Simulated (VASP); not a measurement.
HfZrCN, 4 atoms in the cell. Symmetry: R3m, No. 160, trigonal system. The conventional cell has a = 3.275 Å, b = 3.275 Å, c = 16.085 Å, α = 90.00°, β = 90.00°, γ = 120.00°. Zr (site symmetry 3m) has 3 C at 2.32 Å and 3 N at 2.35 Å within 3.1 Å. Within 3.0 Å of Hf (site symmetry 3m) lie 3 C at 2.29 Å and 3 N at 2.30 Å. C (site symmetry 3m) has 3 Hf at 2.29 Å and 3 Zr at 2.32 Å within 3.0 Å. N (site symmetry 3m) has 3 Hf at 2.30 Å and 3 Zr at 2.35 Å within 3.0 Å. 

| Property | Result |
| --- | --- |
| Program | VASP 6.6.1 |
| Task | single point |
| Functional | r2SCAN |
| Potentials or basis | VASP PAW PBE potentials, release 64 (Zr_sv, Hf_pv, C, N) |
| Cutoff | 660 eV |
| k mesh | 6 × 6 × 6 |
| Occupations | gaussian, width 0.1 eV |
| Spin | no spin polarisation |
| Dipole correction | no |
| Further INCAR settings | ALGO = Normal; EDIFF = 1e-06; NBANDS = 24 |

Potentials or basis: VASP PAW PBE potentials, release 64 (Zr_sv, Hf_pv, C, N).

Run with:

```bash
$ cat potpaw_PBE.64/Zr_sv/POTCAR potpaw_PBE.64/Hf_pv/POTCAR potpaw_PBE.64/C/POTCAR potpaw_PBE.64/N/POTCAR > POTCAR
$ cp INCAR.step1 INCAR
$ mpirun -np 1 vasp_std > vasp.out
$ cp INCAR.step2 INCAR
$ mpirun -np 1 vasp_std > vasp.out
```

Hardware: 1 thread of Intel(R) Xeon(R) Platinum 8259CL CPU @ 2.50GHz (Skylake/Cascade Lake), on a shared host.

Question: Estimate the wall time of this run.

Answer: It took 9.7 min on 1 thread of Intel(R) Xeon(R) Platinum 8259CL CPU @ 2.50GHz (Skylake/Cascade Lake), on a shared host, peak memory 0.41 GiB. Counts: k points 32.
